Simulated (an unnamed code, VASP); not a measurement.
Given: the input of a run of the unnamed code on TaN.

File input.yaml:

```yaml
crystal:
  lattice:
    - [0.0, 2.17900131, 2.17900131]
    - [2.17900131, 0.0, 2.17900131]
    - [2.17900131, 2.17900131, 0.0]
  atoms:
    - { symbol: Ta, position: [0.5, 0.5, 0.5] }
    - { symbol: "N", position: [0.0, 0.0, 0.0] }
hamiltonian:
  xc: { exchange: pbe, correlation: pbe, exx: { coeff: 0.35 } }
  pseudopotentials: { kind: paw }
kpoints:
  mp_grid: { grid: [6, 6, 6] }
scf:
  occupations: { method: fermi_dirac, width: 0.05 }
output:
  forces: true
  stress: true
  eigenvalues: true
```

Potentials or basis: unnamed-code PAW.

Launch:

```sh
$ dft run input.yaml --threads 2 --pin off --max-ram 5632MiB --backend cpu --events-out ev --progress --plain --runs-dir out
```

**Question.** Translate it to VASP 6.6.1. Potentials there: VASP PAW PBE potentials, release 64 (Ta_pv, N).

**Answer.** As run (the cutoff follows the program's own potentials):

The input POSCAR:

```
TaN
1.0
    0.0000000000      2.1790013100      2.1790013100
    2.1790013100      0.0000000000      2.1790013100
    2.1790013100      2.1790013100      0.0000000000
Ta N
1 1
Direct
    0.5000000000      0.5000000000      0.5000000000
    0.0000000000      0.0000000000      0.0000000000
```

INCAR.step1

```
SYSTEM = TaN
ALGO     = Normal         ! electronic algorithm
EDIFF    = 1E-5           ! SCF threshold, eV
ENCUT    = 520            ! plane-wave cutoff, eV
GGA      = PE             ! functional
ISIF     = 2              ! what is computed and relaxed
ISMEAR   = -1             ! smearing method
LASPH    = .True.         ! aspherical terms in the spheres
LCHARG   = .False.        ! write CHGCAR
LREAL    = .False.        ! projectors in reciprocal space
LWAVE    = .True.         ! write WAVECAR
NBANDS   = 15             ! bands
NELM     = 60             ! most SCF steps
PREC     = Accurate       ! precision mode
SIGMA    = 0.05           ! smearing width, eV
```

File INCAR.step2:

```
SYSTEM = TaN
AEXX     = 0.35           ! exact-exchange fraction
ALGO     = Normal         ! electronic algorithm
EDIFF    = 1E-6           ! SCF threshold, eV
ENCUT    = 520            ! plane-wave cutoff, eV
GGA      = PE             ! functional
ISIF     = 2              ! what is computed and relaxed
ISMEAR   = -1             ! smearing method
ISTART   = 1            
LASPH    = .True.         ! aspherical terms in the spheres
LCHARG   = .False.        ! write CHGCAR
LHFCALC  = .True.         ! exact exchange
LREAL    = .False.        ! projectors in reciprocal space
LWAVE    = .False.        ! write WAVECAR
NBANDS   = 15             ! bands
NELM     = 60             ! most SCF steps
PREC     = Accurate       ! precision mode
PRECFOCK = Normal       
SIGMA    = 0.05           ! smearing width, eV
```

Contents of KPOINTS:

```
k-points
0
Gamma
  6 6 6
  0 0 0
```

Potentials or basis: VASP PAW PBE potentials, release 64 (Ta_pv, N).

Launch:

```console
$ cat potpaw_PBE.64/Ta_pv/POTCAR potpaw_PBE.64/N/POTCAR > POTCAR
$ cp INCAR.step1 INCAR
$ mpirun -np 1 vasp_std > vasp.out
$ cp INCAR.step2 INCAR
$ mpirun -np 1 vasp_std > vasp.out
```

Both were run:

|  | VASP | unnamed code | unnamed code less VASP |
| --- | --- | --- | --- |
| gap on the k mesh at the Fermi level (eV) | none | none | - |
| pressure (GPa) | 2.3 | 3.1 | +0.84 |

VASP's potentials were made for PBE, not for PBE-based global hybrid. A gap of «none» marks a metal or a gap that the smearing closes. VASP's potentials hold 16 valence electrons a cell and the unnamed code's 18, so a difference there can come from the potentials and not from the codes.

The k mesh is coarse, so the values compare programs but aren't converged. Spin-orbit coupling is off throughout.

Cost of the runs:

|  | unnamed code | VASP |
| --- | --- | --- |
| wall time | 19 s | not given |
| run on | 2 threads | 1 core |
| processor | Intel Xeon Platinum 8259CL (Skylake/Cascade Lake) | Intel Xeon 8259CL |
| launch command | `dft run input.yaml --threads 2 --pin off --max-ram 5632MiB --backend cpu --events-out ev --progress --plain --runs-dir out` | `mpirun -np 1 vasp_std > vasp.out` |

Each run was timed once on a host shared with other jobs, which can slow it. A run may also have computed things that aren't shown. The unnamed code was a development build.
